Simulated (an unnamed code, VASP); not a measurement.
# CsI in VASP and in the unnamed code

Contents of POSCAR:

```
CsI
1.0
    3.6077900426      3.6077900426      0.0000000000
   -3.6077900426      3.6077900426      0.0000000000
    0.0000000000      3.6077900426      3.6077900426
Cs I
1 1
Direct
    0.0000000000      0.0000000000      0.0000000000
    0.5000000000      0.5000000000      0.0000000000
```

File INCAR.step1:

```
ALGO     = Normal         # electronic algorithm
EDIFF    = 1E-5           # SCF threshold, eV
ENCUT    = 550            # plane-wave cutoff, eV
GGA      = PE             # functional
GGA_COMPAT= F            
ISMEAR   = 0              # smearing method
LASPH    = T              # aspherical terms in the spheres
LCHARG   = F              # write CHGCAR
LREAL    = F              # projectors in reciprocal space
LWAVE    = T              # write WAVECAR
NBANDS   = 15             # bands
NELM     = 120            # most SCF steps
PREC     = Accurate       # precision mode
SIGMA    = 0.01           # smearing width, eV
```

The input INCAR.step2:

```
ALGO     = Normal         # electronic algorithm
EDIFF    = 1E-6           # SCF threshold, eV
ENCUT    = 550            # plane-wave cutoff, eV
GGA_COMPAT= F            
ISIF     = 2              # what is computed and relaxed
ISMEAR   = 0              # smearing method
ISTART   = 1            
LASPH    = T              # aspherical terms in the spheres
LCHARG   = T              # write CHGCAR
LELF     = T              # ELF
LMIXTAU  = T            
LREAL    = F              # projectors in reciprocal space
LVHAR    = T            
LWAVE    = F              # write WAVECAR
METAGGA  = R2SCAN         # meta-GGA
NBANDS   = 15             # bands
NELM     = 120            # most SCF steps
PREC     = Accurate       # precision mode
SIGMA    = 0.01           # smearing width, eV
```

Contents of KPOINTS:

```
k-points
0
Gamma
  6 6 6
```

Input for the unnamed code:

```yaml
crystal:
  lattice:
    - [3.60779004264, 3.60779004264, 0.0]
    - [-3.60779004264, 3.60779004264, 0.0]
    - [0.0, 3.60779004264, 3.60779004264]
  atoms:
    - { symbol: Cs, position: [0.0, 0.0, 0.0] }
    - { symbol: I, position: [0.5, 0.5, 0.0] }
kpoints:
  mp_grid: { grid: [6, 6, 6] }
scf:
  occupations: { method: fixed }
  convergence: { dr2_threshold: 1.0e-10 }
hamiltonian:
  xc: r2scan
  pseudopotentials: { kind: paw }
output:
  forces: true
  stress: true
  eigenstates:
    kpoints:
      - [0.0, 0.0, 0.0]
      - [-0.5, 0.5, 0.0]
      - [-0.5, -0.5, -0.5]
      - [0.0, 0.0, -0.5]
      - [0.0, -0.5, -0.5]
      - [0.0, 0.5, 0.0]
      - [-0.5, 0.0, 0.0]
      - [-0.5, 0.0, -0.5]
  eigenvalues: true
```

Alike in both runs: task single point; functional r2SCAN; k mesh 6 × 6 × 6; no spin polarisation.

|  | VASP | unnamed code |
| --- | --- | --- |
| version | VASP 6.6.1 | unnamed code |
| potentials or method | VASP PAW PBE potentials, release 64 (Cs_sv, I) | PAW with the unnamed code's default frozen-core files, scalar-relativistic |
| plane-wave cutoff (eV) | 550 | 500 |
| occupations | gaussian, width 0.01 eV | fixed |
| valence electrons in the cell | 16 | 26 |

```csv
,VASP,unnamed code,unnamed code less VASP
gap on the k mesh at the Fermi level (eV),4.44,4.46,+0.023
pressure (GPa),4.1,4.0,-0.11
```

VASP's potentials were made for PBE, not for r2SCAN. VASP's potentials hold 16 valence electrons a cell and the unnamed code's 26, so a difference there can come from the potentials and not from the codes.

Spin-orbit coupling is off throughout.

Run times:

- unnamed code: 5.8 s of wall time on 1 thread of an Arm Neoverse V2, started by `dft run input.yaml --threads 1 --pin off --max-ram 3072MiB --backend cpu --events-out ev --progress --plain --runs-dir out`.

Each run was timed once on a host shared with other jobs, which can slow it. A time includes anything else that the run computed. The unnamed code was a development build.
